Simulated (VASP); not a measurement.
Here is a VASP 6.6.1 calculation.

INCAR

```
SYSTEM = Al2Cu
ALGO     = Fast           ! electronic algorithm
EDIFF    = 1E-6           ! SCF threshold, eV
ENCUT    = 520            ! plane-wave cutoff, eV
GGA      = PS             ! functional
ISIF     = 2              ! what is computed and relaxed
ISMEAR   = 0              ! smearing method
LASPH    = .True.         ! aspherical terms in the spheres
LCHARG   = .False.        ! write CHGCAR
LREAL    = .False.        ! projectors in reciprocal space
LWAVE    = .False.        ! write WAVECAR
NBANDS   = 16             ! bands
NELM     = 80             ! most SCF steps
PREC     = Accurate       ! precision mode
SIGMA    = 0.15           ! smearing width, eV
```

The input KPOINTS:

```
k-points
0
Gamma
  16 16 16
  0 0 0
```

File POSCAR:

```
Al2Cu
1.0
   -2.0246315513      2.0246315513      2.9345889969
    2.0246315513     -2.0246315513      2.9345889969
    2.0246315513      2.0246315513     -2.9345889969
Al Cu
2 1
Direct
    0.7500000000      0.2500000000      0.5000000000
    0.2500000000      0.7500000000      0.5000000000
    0.5000000000      0.5000000000      0.0000000000
```

Potentials or basis: VASP PAW PBE potentials, release 64 (Al, Cu).

The run is started by

```bash
$ cat potpaw_PBE.64/Al/POTCAR potpaw_PBE.64/Cu/POTCAR > POTCAR
$ mpirun -np 1 vasp_std > vasp.out
```

(1) Predict the band gap on the k mesh.

(2) Estimate the pressure.

## Answers

(1) zero (an odd number of electrons rules out a gap without spin polarisation).

(2) -2.2 GPa.

Caveat: the cell differs from its parent crystal (strain +0.0250 x Voigt [0, 0, 1, 0, 0, 0]); the PAW data sets were made with another functional, which shifts forces and pressure a little.

Cost: the PBEsol single point behind this (3 atoms in its input) took 3.3 min on one MPI rank of Intel Xeon Platinum 8488C (Sapphire Rapids). The host was shared with other jobs, which can slow a run.
